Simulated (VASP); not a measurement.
# In2Te2O (Cmc2_1) in VASP: single point with PBE

Aim: the single point of In2Te2O with PBE.

Program: VASP 6.6.1. These are calculated values, not measurements. Logs are shortened: lines on timing, memory, paths and dates and some standing lists are left out, and cuts for length are marked.

### Step 1. The cell of the first run

It takes space group Cmc2_1 (No. 36, orthorhombic). The conventional cell has a = 12.495 Å, b = 7.453 Å, c = 6.964 Å, α = 90.00°, β = 90.00°, γ = 90.00°. In (site symmetry 1) has 1 O at 2.03 Å within 2.7 Å. Within 4.1 Å of Te (site symmetry 1) lie 4 In at 2.83 to 4.10 Å and 1 Te at 3.72 Å and 3 O at 3.88 to 4.05 Å. Within 2.7 Å of O (site symmetry m) lie 2 In at 2.03 Å.

### Step 2. Single point, PBE

Contents of INCAR:

```
SYSTEM = In2Te2O
PREC = Accurate ; ENCUT = 520
EDIFF = 1E-7 ; ISMEAR = 0
SIGMA = 0.15 ; LREAL = .False.
LASPH = .True. ; NELM = 60
ALGO = Normal ; ISIF = 2
LWAVE = .False. ; LCHARG = .False.
GGA = PE ; NBANDS = 55
```

Contents of KPOINTS:

```
Automatic mesh
0
Gamma
  2 2 2
  0 0 0
```

Contents of POSCAR:

```
In2Te2O
1.0
    6.2475885124     -3.7266981025      0.0000000000
    6.2475885124      3.7266981025      0.0000000000
    0.0000000000      0.0000000000      6.9637642107
In Te O
4 4 2
Direct
    0.3119762945     -0.0284366706      0.2243239535
    1.0284366706      0.6880237055      0.2243239535
   -0.0284366706      0.3119762945      0.7243239535
    0.6880237055      1.0284366706      0.7243239535
   -0.0605483083      0.3580813315      0.3114338504
    0.6419186685      1.0605483083      0.3114338504
    1.0605483083      0.6419186685      0.8114338504
    0.3580813315     -0.0605483083      0.8114338504
    0.2619388531      0.7380611469      0.3254843922
    0.7380611469      0.2619388531      0.8254843922
```

Potentials or basis: VASP PAW PBE potentials, release 64 (In_d, Te, O).

Run with:

```sh
$ cat potpaw_PBE.64/In_d/POTCAR potpaw_PBE.64/Te/POTCAR potpaw_PBE.64/O/POTCAR > POTCAR
$ mpirun -np 1 vasp_std > vasp.out
```

OUTCAR:

```text
SYSTEM = In2Te2O
   PREC = Accurate
   ENCUT = 520
   EDIFF = 1E-7
   ISMEAR = 0
   LREAL = .False.
   LASPH = .True.
   NELM = 60
   ISIF = 2
   GGA = PE

 ion  position               nearest neighbor table
   1  0.312  0.972  0.224-   9 2.03   6 2.83   8 2.89   5 2.89   2 3.54
   2  0.028  0.688  0.224-   9 2.03   5 2.83   7 2.89   6 2.89   1 3.54
   3  0.972  0.312  0.724-  10 2.03   7 2.83   5 2.89   8 2.89   4 3.54
   4  0.688  0.028  0.724-  10 2.03   8 2.83   6 2.89   7 2.89   3 3.54
   5  0.939  0.358  0.311-   2 2.83   3 2.89   1 2.89
   6  0.642  0.061  0.311-   1 2.83   4 2.89   2 2.89
   7  0.061  0.642  0.811-   3 2.83   2 2.89   4 2.89
   8  0.358  0.939  0.811-   4 2.83   1 2.89   3 2.89
   9  0.262  0.738  0.325-   1 2.03   2 2.03
  10  0.738  0.262  0.825-   3 2.03   4 2.03

  LATTYP: Found a base centered orthorhombic cell.
 ALAT       =     7.4533962050
 B/A-ratio  =     1.6764407367
 C/A-ratio  =     0.9343075316

  Lattice vectors:

 A1 = (  -6.2475885124,  -3.7266981025,   0.0000000000)
 A2 = (   6.2475885124,  -3.7266981025,   0.0000000000)
 A3 = (   0.0000000000,   0.0000000000,   6.9637642107)

Analysis of symmetry for initial positions (statically):
=====================================================================
 Subroutine PRICEL returns:
 Original cell was already a primitive cell.

 Routine SETGRP: Setting up the symmetry group for a
 base centered orthorhombic supercell.

 Subroutine GETGRP returns: Found  4 space group operations
 (whereof  2 operations were pure point group operations)
 out of a pool of  8 trial point group operations.

The static configuration has the point symmetry C_1h.
 The point group associated with its full space group is C_2v.

Analysis of symmetry for dynamics (positions and initial velocities):
=====================================================================
 Subroutine PRICEL returns:
 Original cell was already a primitive cell.

 Routine SETGRP: Setting up the symmetry group for a
 base centered orthorhombic supercell.

 Subroutine GETGRP returns: Found  4 space group operations
 (whereof  2 operations were pure point group operations)
 out of a pool of  8 trial point group operations.

The dynamic configuration has the point symmetry C_1h.
 The point group associated with its full space group is C_2v.

 Subroutine INISYM returns: Found  4 space group operations
[... 100 lines left out ...]
   ISIF   =      2    stress and relaxation
   ISYM   =      2    0-nonsym 1-usesym 2-fastsym
   POTIM  = 0.5000    time-step for ionic-motion
   TEBEG  =    0.0;   TEEND  =   0.0 temperature during run
   PSTRESS=    0.0 pullay stress
   NELECT =      88.0000    total number of electrons
   NUPDOWN=      -1.0000    fix difference up-down
   EMIN   =  10.00;   EMAX   =-10.00  energy-range for DOS
   EFERMI =   0.00;   METHOD = LEGACY
   ISMEAR =     0;   SIGMA  =   0.15  broadening in eV -4-tet -1-fermi 0-gaus
   EFERMI_NEDOS =   21; number of points for ismear=-14 and -15
   IALGO  =     38    algorithm
   IMIX   =      4    mixing-type and parameters
     AMIX     =   0.40;   BMIX     =  1.00
     AMIX_MAG =   1.60;   BMIX_MAG =  1.00
  volume/ion in A,a.u.               =      32.43       218.83
  Fermi-wavevector in a.u.,A,eV,Ry     =   1.059901  2.002923 15.284664  1.123391
  Thomas-Fermi vector in A             =   2.195263
   LORBIT       =      0    0 simple, 1 ext, 2 COOP (PROOUT), +10 PAW based schemes
   GGA     = PE    functional components
   LHFCALC =     F    Hartree Fock is set to
   AEXX    =    0.0000 exact exchange contribution
   IVDW    =     0    specifies the selected vdW correction
   LEPSILON=     F    determine dielectric tensor
   LRPA    =     F    only Hartree local field effects (RPA)
 non-spin polarized calculation
 Gauss-broadening in eV      SIGMA  =   0.15
  energy-cutoff  :      520.00
  volume of cell :      324.27
 maximum number of plane-waves:      8750
   NGX = 27   NGY = 27   NGZ = 25

 number of electron      88.0000012 magnetization

 Free energy of the ion-electron system (eV)
  ---------------------------------------------------
  ext. energy  EPLUGINS =         0.00000000
  ---------------------------------------------------
  free energy    TOTEN  =       -38.18201066 eV

  energy without entropy =      -38.18201065  energy(sigma->0) =      -38.18201066

 E-fermi :   3.4721     XC(G=0):  -8.2488

 val. band max:        2.8686321577   @ k =   0.0000   0.0000   0.5000
 cond. band min:       4.0613905282   @ k =   0.0000   0.0000   0.0000
 fundamental gap:      1.1927583705
 Fermi energy:         3.4720567943

 k-point     1 :       0.0000    0.0000    0.0000
  band No.  band energies     occupation
      1     -14.1566      2.00000
      2     -14.1529      2.00000
      3     -10.9353      2.00000
      4     -10.9086      2.00000
      5     -10.8908      2.00000
      6     -10.8584      2.00000
[... 337 lines left out ...]
     54       7.3688      0.00000
     55       8.7055      0.00000

------------------------ aborting loop because EDIFF is reached ----------------------------------------

  FORCE on cell =-STRESS in cart. coord.  units (eV):
  Direction    XX          YY          ZZ          XY          YZ          ZX
  --------------------------------------------------------------------------------------
  -------------------------------------------------------------------------------------
  Total        0.4946793      0.1161005      1.3163260      0.0000000      0.0000000      0.0000000
  in kB        2.4441262      0.5736326      6.5037428      0.0000000      0.0000000      0.0000000
  external PRESSURE =       3.1738339 kB  Pullay stress =       0.0000000 kB

 VOLUME and BASIS-vectors are now :
 -----------------------------------------------------------------------------
  energy-cutoff  :      520.00
  volume of cell :      324.27
      direct lattice vectors                 reciprocal lattice vectors
     6.247588512 -3.726698102  0.000000000     0.080030879 -0.134167026  0.000000000
     6.247588512  3.726698102  0.000000000     0.080030879  0.134167026  0.000000000
     0.000000000  0.000000000  6.963764211     0.000000000  0.000000000  0.143600497

 POSITION                                       TOTAL-FORCE (eV/Angst)
 -----------------------------------------------------------------------------------
      8.01903      2.45808      1.56214         0.074582      0.021244     -0.058602
      4.47615      2.45808      1.56214        -0.074582      0.021244     -0.058602
      8.01903     -2.45808      5.04402         0.074582     -0.021244     -0.058602
      4.47615     -2.45808      5.04402        -0.074582     -0.021244     -0.058602
      8.10645     -2.16659      2.16875        -0.012528     -0.029335      0.045859
      4.38872     -2.16659      2.16875         0.012528     -0.029335      0.045859
      4.38872      2.16659      5.65063         0.012528      0.029335      0.045859
      8.10645      2.16659      5.65063        -0.012528      0.029335      0.045859
      6.24759      1.77436      2.26660         0.000000     -0.004863      0.025486
      6.24759     -1.77436      5.74848         0.000000      0.004863      0.025486
 -----------------------------------------------------------------------------------
    total drift:                               -0.000000     -0.000000      0.004317

  FREE ENERGIE OF THE ION-ELECTRON SYSTEM (eV)
  ---------------------------------------------------
  free  energy   TOTEN  =       -38.1820106576 eV

  energy  without entropy=      -38.1820106534  energy(sigma->0) =      -38.18201066
```

Run time: 6.6 min. Hardware: 1 thread of Intel Xeon 8259CL, shared host; peak memory 0.43 GiB.

Results:

| Quantity | Value |
| --- | --- |
| Free energy | -38.1820 eV |
| Pressure | 0.3 GPa |
| Largest force | 0.097 eV/Å |
| Band gap on the k mesh | 1.19 eV (least direct gap 1.23 eV) |

Forces in eV/Å, atoms in the order of the input:
```
In   0.075  0.021 -0.059
In  -0.075  0.021 -0.059
In   0.075 -0.021 -0.059
In  -0.075 -0.021 -0.059
Te  -0.013 -0.029  0.046
Te   0.013 -0.029  0.046
Te   0.013  0.029  0.046
Te  -0.013  0.029  0.046
O    0.000 -0.005  0.025
O    0.000  0.005  0.025
```

Levels at points of the mesh, in eV from the valence-band top:
| k point | band 41 | band 42 | band 43 | band 44 | band 45 | band 46 | band 47 | band 48 |
| --- | --- | --- | --- | --- | --- | --- | --- | --- |
| (0.00, 0.00, 0.00) | -0.39 | -0.21 | -0.09 | -0.04 | 1.19 | 1.52 | 3.48 | 3.67 |
| (0.50, 0.00, 0.00) | -0.56 | -0.43 | -0.26 | -0.17 | 2.19 | 2.43 | 2.73 | 2.85 |
| (0.50, 0.50, 0.00) | -0.56 | -0.47 | -0.39 | -0.28 | 1.71 | 1.91 | 2.86 | 2.97 |
| (0.00, 0.00, 0.50) | -0.30 | -0.30 | 0.00 | 0.00 | 1.89 | 1.89 | 3.08 | 3.08 |
| (0.50, 0.00, 0.50) | -0.72 | -0.72 | -0.27 | -0.27 | 2.44 | 2.44 | 2.75 | 2.75 |
| (0.50, 0.50, 0.50) | -0.71 | -0.71 | -0.32 | -0.32 | 2.16 | 2.16 | 3.16 | 3.16 |

Caveat: the k points lie up to 0.49 Å⁻¹ apart; spin-orbit coupling is left out, which moves the levels of the heavy elements. A k mesh can miss the band edges.
